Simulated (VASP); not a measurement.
Wanted: the native input for a VASP 6.6.1 run.

| Item | Value |
| --- | --- |
| Task | single point |
| Functional | PBEsol |
| Potentials or basis | VASP PAW PBE potentials, release 64 (Zn, O) |
| Cutoff | 600 eV |
| k mesh | 6 × 6 × 6 |
| Occupations | gaussian, width 0.05 eV |
| Spin | no spin polarisation |
| Dipole correction | no |
| Further INCAR settings | ALGO = Normal; EDIFF = 1e-06; NBANDS = 60 |

The structure of ZnO2 lies in POSCAR:

```
ZnO2
1.0
    4.8796184793      0.2422264440      0.2422264440
    0.2422264440      4.8796184793      0.2422264440
    0.2422264440      0.2422264440      4.8796184793
Zn O
4 8
Direct
    0.0000000000      0.5000000000      0.5000000000
    0.5000000000      0.5000000000      0.0000000000
    0.5000000000      0.0000000000      0.5000000000
    0.0000000000      0.0000000000      0.0000000000
    0.4124604578      0.0875395422      0.9124604578
    0.0875395422      0.9124604578      0.4124604578
    0.9124604578      0.4124604578      0.0875395422
    0.5875395422      0.5875395422      0.5875395422
    0.4124604578      0.4124604578      0.4124604578
    0.0875395422      0.5875395422      0.9124604578
    0.9124604578      0.0875395422      0.5875395422
    0.5875395422      0.9124604578      0.0875395422
```

One way to write it, as run:

INCAR

```
SYSTEM = ZnO2
PREC     = Accurate       ! precision mode
ENCUT    = 600            ! plane-wave cutoff, eV
EDIFF    = 1E-6           ! SCF threshold, eV
ISMEAR   = 0              ! smearing method
SIGMA    = 0.05           ! smearing width, eV
LREAL    = .False.        ! projectors in reciprocal space
LASPH    = .True.         ! aspherical terms in the spheres
NELM     = 120            ! most SCF steps
ALGO     = Normal         ! electronic algorithm
ISIF     = 2              ! what is computed and relaxed
LWAVE    = .False.        ! write WAVECAR
LCHARG   = .False.        ! write CHGCAR
GGA      = PS             ! functional
NBANDS   = 60             ! bands
GGA_COMPAT= .False.
```

KPOINTS

```
regular mesh
0
Gamma
  6 6 6
  0 0 0
```

Potentials or basis: VASP PAW PBE potentials, release 64 (Zn, O).

The run is started by

```sh
$ cat potpaw_PBE.64/Zn/POTCAR potpaw_PBE.64/O/POTCAR > POTCAR
$ mpirun -np 1 vasp_std > vasp.out
```

It gave:

| Item | Value |
| --- | --- |
| Pressure | 1.9 GPa |
| Largest force | 1.763 eV/Å |
| Band gap on the k mesh | 0.13 eV (least direct gap 0.44 eV) |

Caveat: the PAW data sets were made with another functional, which shifts forces and pressure a little.

Run time: 9.5 min on 1 thread of Oxide Virtual Turin-like Processor, on a shared host, peak memory 0.35 GiB.
